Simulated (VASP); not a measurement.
Write the native input for VASP 6.6.1 that does the following.

```yaml
Task: relaxation of cell and atoms
Functional: r2SCAN
Potentials_or_basis: VASP PAW PBE potentials, release 64 (Ca_sv, S)
Cutoff: 550 eV
k_mesh: 8 × 8 × 8
Occupations: gaussian, width 0.01 eV
Spin: no spin polarisation
Target_pressure: 10 GPa
Dipole_correction: no
Further_INCAR_settings: ALGO = Normal; EDIFF = 1e-07; IBRION = 2; EDIFFG = -0.002; NSW = 100; ISIF = 3
```

Crystal: CaS.

```xyz
2
Lattice="2.8479 2.8479 0.0000 -2.8479 2.8479 0.0000 0.0000 2.8479 2.8479" Properties=species:S:1:pos:R:3 pbc="T T T"
Ca    0.0000    0.0000    0.0000
S     0.0000    2.8479    0.0000
```

One way to write it, as run:

POSCAR

```
CaS
1.0
    2.8478793990      2.8478793990      0.0000000000
   -2.8478793990      2.8478793990      0.0000000000
    0.0000000000      2.8478793990      2.8478793990
Ca S
1 1
Direct
    0.0000000000      0.0000000000      0.0000000000
    0.5000000000      0.5000000000      0.0000000000
```

INCAR.step1

```
SYSTEM = CaS
  PREC = Accurate
  ENCUT = 550
  ISMEAR = 0
  SIGMA = 0.01
  LREAL = .FALSE.
  LASPH = .TRUE.
  NELM = 120
  GGA = PE
  ALGO = Normal
  EDIFF = 1E-5
  LWAVE = .TRUE.
  LCHARG = .FALSE.
  GGA_COMPAT = .FALSE.
  IBRION = 2
  ISIF = 3
  EDIFFG = -0.005
  NELMIN = 4
  NSW = 100
```

INCAR.step2

```
SYSTEM = CaS
  PREC = Accurate
  ENCUT = 550
  EDIFF = 1E-7
  ISMEAR = 0
  SIGMA = 0.01
  LREAL = .FALSE.
  LASPH = .TRUE.
  NELM = 120
  ALGO = Normal
  ISIF = 3
  LWAVE = .FALSE.
  LCHARG = .FALSE.
  METAGGA = R2SCAN
  LMIXTAU = .TRUE.
  IBRION = 2
  NSW = 100
  EDIFFG = -0.002
  PSTRESS = 100.0
  ISTART = 1
  GGA_COMPAT = .FALSE.
  NELMIN = 4
```

KPOINTS

```
regular mesh
0
G
  8 8 8
  0 0 0
```

Potentials or basis: VASP PAW PBE potentials, release 64 (Ca_sv, S).

Run with:

```console
$ cat potpaw_PBE.64/Ca_sv/POTCAR potpaw_PBE.64/S/POTCAR > POTCAR
$ cp INCAR.step1 INCAR
$ mpirun -np 1 vasp_std > vasp.out
$ cp INCAR.step2 INCAR
$ mpirun -np 1 vasp_std > vasp.out
```

It gave:

- Relaxed volume: 20.47 Å³/atom
- Relaxed cell: a = 3.869 Å, b = 3.869 Å, c = 3.869 Å, α = 60.00°, β = 60.00°, γ = 90.00°
- Space group after relaxing (to 0.1 Å): Fm-3m (No. 225)
- Energy change on relaxing (the run minimises the enthalpy): +76.7 meV/atom
- Ionic steps: 6
- Pressure after relaxing: 10.0 GPa
- Band gap on the k mesh: 2.47 eV (least direct gap 3.38 eV)

Caveat: the cell is relaxed towards a set pressure, so the run minimises the enthalpy, not the energy; the PAW data sets were made with another functional, which shifts forces and pressure a little.

Run time: 5.6 min on 1 thread of Intel(R) Xeon(R) Platinum 8259CL CPU @ 2.50GHz (Skylake/Cascade Lake) (shared host), peak memory 0.21 GiB.
